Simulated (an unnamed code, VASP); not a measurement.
Hf5C3 in VASP and in the unnamed code

File INCAR:

```
SYSTEM = Hf5C3
PREC = Accurate ; ENCUT = 600
EDIFF = 1E-7 ; ISMEAR = 0
SIGMA = 0.1 ; LREAL = .FALSE.
LASPH = .TRUE. ; NELM = 80
ALGO = Normal ; ISIF = 3
LWAVE = .FALSE. ; LCHARG = .FALSE.
GGA = PE ; IBRION = 2
NSW = 100 ; EDIFFG = -0.01
```

KPOINTS

```
Automatic mesh
0
G
  6 6 10
  0 0 0
```

POSCAR

```
Hf5C3
1.0
    3.6363588795     -5.0949289675      0.0000000000
    3.6363588795      5.0949289675      0.0000000000
    0.0000000000      0.0000000000      3.3226862412
Hf C
5 3
Direct
    0.0000000000      0.0000000000      0.0000000000
    0.0000000000      0.5000000000      0.0000000000
    0.5000000000      0.0000000000      0.0000000000
    0.2978512117      0.2978512117      0.5000000000
    0.7021487883      0.7021487883      0.5000000000
    0.5000000000      0.5000000000      0.0000000000
    0.8391532576      0.1608467424      0.5000000000
    0.1608467424      0.8391532576      0.5000000000
```

Input for the unnamed code:

```yaml
crystal:
  lattice:
    - [3.6363588795, -5.0949289675, 0.0]
    - [3.6363588795, 5.0949289675, 0.0]
    - [0.0, 0.0, 3.3226862412]
  atoms:
    - { symbol: Hf, position: [0.0, 0.0, 0.0] }
    - { symbol: Hf, position: [0.0, 0.5, 0.0] }
    - { symbol: Hf, position: [0.5, 0.0, 0.0] }
    - { symbol: Hf, position: [0.2978512117, 0.2978512117, 0.5] }
    - { symbol: Hf, position: [0.7021487883, 0.7021487883, 0.5] }
    - { symbol: C, position: [0.5, 0.5, 0.0] }
    - { symbol: C, position: [0.8391532576, 0.1608467424, 0.5] }
    - { symbol: C, position: [0.1608467424, 0.8391532576, 0.5] }
basis:
  ecutwfc: 420
kpoints:
  mp_grid: { grid: [6, 6, 10] }
hamiltonian:
  xc: pbe
scf:
  occupations: { method: gaussian, width: 0.1 }
output:
  forces: true
  stress: true
  eigenvalues: true
relax:
  adjacent_minimum: "off"
  f_tol: 0.01
  max_steps: 80
  cell: { stress_tol: 0.05 }
```

Change from the starting cell: species swapped into the Al3Ni5 type (Cmmm, No. 65).

Alike in both runs: task relaxation of cell and atoms; functional PBE; k mesh 6 × 6 × 10; occupations gaussian, width 0.1 eV; no spin polarisation.

|  | VASP | unnamed code |
| --- | --- | --- |
| version | VASP 6.6.1 | unnamed code |
| potentials or method | VASP PAW PBE potentials, release 64 (Hf_pv, C) | scalar-relativistic, plane waves, PAW |
| plane-wave cutoff (eV) | 600 | 420 |
| valence electrons in the cell | 62 | 142 |

VASP gave:

- gap on the k mesh at the Fermi level, each at its own relaxed structure (eV): none
- relaxed volume (Å³/atom): 15.28
- relaxed length of the cell vector where the two differ most in proportion (Å): 6.246

Which values does the unnamed code return?

gap on the k mesh at the Fermi level, each at its own relaxed structure (eV): none; relaxed volume (Å³/atom): 15.38; relaxed length of the cell vector where the two differ most in proportion (Å): 6.269.

A gap of «none» marks a metal or a gap that the smearing closes. VASP's potentials hold 62 valence electrons a cell and the unnamed code's 142, so a difference there can come from the potentials and not from the codes.

Spin-orbit coupling is off throughout.

How long it took:

- unnamed code: 157 s of wall time on 1 thread of an Intel Xeon 6975P-C (Granite Rapids), started by `dft run input.yaml --threads 1 --pin off --max-ram 2560MiB --backend cpu --events-out ev --progress --plain --runs-dir out`.

Each run was timed once on a host shared with other jobs, which can slow it. The unnamed code's time covers its whole relaxation, of 5 steps. The unnamed code was a development build. These times show the scale of the cost.
